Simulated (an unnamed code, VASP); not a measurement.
HfH3Cl: VASP beside the unnamed code

```
Hf H Cl
1.0
     3.75437    0.00000    0.00000
     0.00000    3.75437    0.00000
     0.00000    0.00000    3.75437
Hf H Cl
1 3 1
Direct
  0.50000 0.50000 0.50000
  0.50000 0.00000 0.00000
  0.00000 0.50000 0.00000
  0.00000 0.00000 0.50000
  0.00000 0.00000 0.00000
```

Change from the starting cell: species swapped into the CaNiH3 type (Pm-3m, No. 221).

Alike in both runs: functional PBE; k mesh 3 × 3 × 3; occupations gaussian, width 0.15 eV; no spin polarisation.

The unnamed code relaxed the structure, and its values are those at the end. VASP's run is a single point on that final structure, the one shown.

|  | VASP | unnamed code |
| --- | --- | --- |
| version | VASP 6.6.1 | unnamed code |
| potentials or method | VASP PAW PBE potentials, release 64 (Hf_pv, H, Cl), cutoff 500 eV | scalar-relativistic, plane waves, PAW |
| valence electrons in the cell | 20 | 36 |

The unnamed code gave:

```
gap on the k mesh at the Fermi level (eV) : none
pressure (GPa)                            : -0.2
```

Task: What did VASP give for the same quantities?

Result: gap on the k mesh at the Fermi level (eV): none; pressure (GPa): -0.4.

A gap of «none» marks a metal or a gap that the smearing closes. VASP's potentials hold 20 valence electrons a cell and the unnamed code's 36, so a difference there can come from the potentials and not from the codes.

The k mesh is coarse, so the values compare programs but aren't converged. Spin-orbit coupling is off throughout.

Time and hardware:

- unnamed code: 1.7 s of wall time on 1 thread of an Intel Xeon 6975P-C (Granite Rapids), started by `dft run input.yaml --threads 1 --pin off --max-ram 2560MiB --backend cpu --events-out ev --progress --plain --runs-dir out`.

Each time is that of a single run on a shared host, so it is rough. The unnamed code's time covers its whole relaxation, of 3 steps. The unnamed code was a development build. These times show the scale of the cost.
